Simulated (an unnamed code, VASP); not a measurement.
**Two plane-wave programs on In**

The input INCAR:

```
SYSTEM = In
  ALGO = Normal
  EDIFF = 1E-6
  ENCUT = 520
  GGA = CA
  GGA_COMPAT = .False.
  ISIF = 2
  ISMEAR = -1
  LASPH = .True.
  LCHARG = .True.
  LNONCOLLINEAR = .True.
  LORBIT = 11
  LORBMOM = .True.
  LREAL = .False.
  LSORBIT = .True.
  LVHAR = .True.
  LWAVE = .False.
  MAGMOM = 0 0 0
  NBANDS = 24
  NELM = 150
  PREC = Accurate
  SIGMA = 0.1
```

File KPOINTS:

```
k-points
0
Gamma
  12 12 12
  0 0 0
```

The input POSCAR:

```
In
1.0
    0.0000000000      2.3072978333      2.3072978333
    2.3072978333      0.0000000000      2.3072978333
    2.3072978333      2.3072978333      0.0000000000
In
1
Direct
    0.0000000000      0.0000000000      0.0000000000
```

Input for the unnamed code:

```yaml
crystal:
  lattice:
    - [0.0, 2.3072978333, 2.3072978333]
    - [2.3072978333, 0.0, 2.3072978333]
    - [2.3072978333, 2.3072978333, 0.0]
  atoms:
    - { symbol: In, position: [0.0, 0.0, 0.0] }
hamiltonian:
  xc: lda
  pseudopotentials:
    kind: paw_fr
    paw:
      In: "pseudopotentials/In.paw"
basis:
  ecutwfc: 420
  fft_grid_basis: typed
kpoints:
  mp_grid: { grid: [12, 12, 12], shift: [0, 0, 0] }
magnetization:
  noncollinear: true
  spin_orbit: true
scf:
  occupations: { method: fermi_dirac, width: 0.1 }
```

Alike in both runs: task single point; functional LDA; k mesh 12 × 12 × 12; occupations fermi-dirac, width 0.1 eV; non-collinear spin, spin-orbit coupling.

```csv
,VASP,unnamed code
version,VASP 6.6.1,unnamed code
potentials or method,"VASP PAW LDA potentials, release 64 (In_d), cutoff 520 eV","plane waves (420 eV) with PAW, fully relativistic with spin-orbit coupling"
valence electrons in the cell,13,13
```

```tsv
	VASP	unnamed code	unnamed code less VASP
net moment per atom (μB)	0.00	0.00	0.000
```

LDA's correlation is that of Perdew and Zunger in VASP and of Perdew and Wang (1992) in the unnamed code.
